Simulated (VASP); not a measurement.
Crystal: ZnSe.

```
Se Zn
1.0
     4.10770    0.00000    0.00000
     0.00000    4.10770    0.00000
     0.00000    0.00000    6.07035
Se Zn
2 2
Direct
  0.51027 0.99383 0.75391
  0.97263 0.51405 0.24948
  0.49289 0.48208 0.00268
  0.98831 0.00319 0.01247
```

This cell differs from its parent crystal: atoms moved at random.

* Program: VASP 6.6.1
* Task: relaxation of the atoms
* Functional: PBE
* Potentials or basis: VASP PAW PBE potentials, release 64 (Se, Zn)
* Cutoff: 550 eV
* k mesh: 6 × 6 × 4
* Occupations: gaussian, width 0.03 eV
* Spin: no spin polarisation

At the start: pressure -0.0 GPa; volume 25.61 Å³/atom.

**Question.** How do energy, volume and symmetry change on relaxing?

**Answer.** Over 18 steps the energy falls by 13.4 meV/atom; space group P1 (No. 1, to 0.1 Å) before, P4/nmm (No. 129, to 0.1 Å).

Step by step:
| step | energy change (eV) | largest force (eV/Å) | pressure (GPa) |
| --- | --- | --- | --- |
| 1 | 0.0000 | 0.4509 | -0.02 |
| 2 | -0.0270 | 0.2767 | -0.06 |
| 3 | -0.0380 | 0.2704 | -0.01 |
| 4 | -0.0457 | 0.1578 | 0.11 |
| 5 | -0.0478 | 0.1176 | 0.23 |
| 6 | -0.0498 | 0.0812 | 0.23 |
| 7 | -0.0521 | 0.0655 | 0.22 |
| 8 | -0.0521 | 0.0748 | 0.22 |
| 9 | -0.0530 | 0.0439 | 0.18 |
| 10 | -0.0530 | 0.0466 | 0.17 |
| 11 | -0.0534 | 0.0214 | 0.16 |
| 12 | -0.0534 | 0.0186 | 0.16 |
| 13 | -0.0535 | 0.0105 | 0.18 |
| 14 | -0.0535 | 0.0089 | 0.19 |
| 15 | -0.0535 | 0.0091 | 0.19 |
| 16 | -0.0535 | 0.0063 | 0.18 |
| 17 | -0.0535 | 0.0042 | 0.18 |
| 18 | -0.0535 | 0.0011 | 0.18 |

Final structure:
```
Se Zn
1.0
     4.10770    0.00000    0.00000
     0.00000    4.10770    0.00000
     0.00000    0.00000    6.07035
Se Zn
2 2
Direct
  0.49109 0.99828 0.75925
  0.99095 0.49838 0.25002
  0.49098 0.49821 0.00464
  0.99108 0.99828 0.00462
```

Caveat: the cell differs from its parent crystal (atoms moved at random).

Time and hardware: the PBE relaxation behind this (4 atoms in its input) needed 5.1 min of wall time on 4 MPI ranks of Intel Xeon Platinum 8259CL (Skylake/Cascade Lake). The command was `mpirun -np 4 vasp_std > vasp.out`. The host was shared with other jobs.
